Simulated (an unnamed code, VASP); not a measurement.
Ba2CdB2: VASP beside the unnamed code

INCAR

```
PREC = Accurate
ENCUT = 520
EDIFF = 1E-6
ISMEAR = 0
SIGMA = 0.1
LREAL = False
LASPH = True
NELM = 60
ALGO = Fast
ISIF = 2
LWAVE = False
LCHARG = False
GGA = PE
NBANDS = 27
```

KPOINTS

```
Automatic mesh
0
Gamma
  4 4 4
```

File POSCAR:

```
Ba2CdB2
1.0
    3.2257548400     -3.7773138000      0.0000000000
    3.2257548400      3.7773138000      0.0000000000
    0.0000000000      0.0000000000      5.2636321100
Ba Cd B
2 1 2
Direct
    0.5000000000      0.5000000000      0.0000000000
    0.0000000000      0.0000000000      0.5000000000
    0.5000000000      0.5000000000      0.5000000000
    0.2900963500      0.7099036500      0.5000000000
    0.7099036500      0.2900963500      0.5000000000
```

Input for the unnamed code:

```yaml
crystal:
  lattice:
    - [3.22575484, -3.7773138, 0.0]
    - [3.22575484, 3.7773138, 0.0]
    - [0.0, 0.0, 5.26363211]
  atoms:
    - { symbol: Ba, position: [0.5, 0.5, 0.0] }
    - { symbol: Ba, position: [0.0, 0.0, 0.5] }
    - { symbol: Cd, position: [0.5, 0.5, 0.5] }
    - { symbol: B, position: [0.29009635, 0.70990365, 0.5] }
    - { symbol: B, position: [0.70990365, 0.29009635, 0.5] }
basis:
  ecutwfc: 420
kpoints:
  mp_grid: { grid: [4, 4, 4] }
hamiltonian:
  xc: pbe
scf:
  occupations: { method: gaussian, width: 0.1 }
  lower_state_search: "off"
output:
  forces: true
  stress: true
  eigenvalues: true
```

Alike in both runs: task single point; functional PBE; k mesh 4 × 4 × 4; occupations gaussian, width 0.1 eV; no spin polarisation.

|  | VASP | unnamed code |
| --- | --- | --- |
| version | VASP 6.6.1 | unnamed code |
| potentials or method | VASP PAW PBE potentials, release 64 (Ba_sv, Cd, B) | scalar-relativistic, plane waves, PAW |
| plane-wave cutoff (eV) | 520 | 420 |
| valence electrons in the cell | 38 | 46 |

```tsv
	VASP	unnamed code	unnamed code less VASP
gap on the k mesh at the Fermi level (eV)	none	none	-
rms of the force components (eV/Å)	6.421	6.192	-0.2286
```

Atom by atom the forces differ by 0.229 eV/Å (rms over components). A gap of «none» marks a metal or a gap that the smearing closes. VASP's potentials hold 38 valence electrons a cell and the unnamed code's 46, so a difference there can come from the potentials and not from the codes.

Spin-orbit coupling is off throughout.

How long it took:

- unnamed code: 2.9 s of wall time on 1 thread of an Intel Xeon 6975P-C (Granite Rapids), started by `dft run input.yaml --threads 1 --pin off --max-ram 2560MiB --backend cpu --events-out ev --progress --plain --runs-dir out`.

Each run was timed once on a shared host, so it is rough. A time includes anything else that the run computed. The unnamed code was a development build.
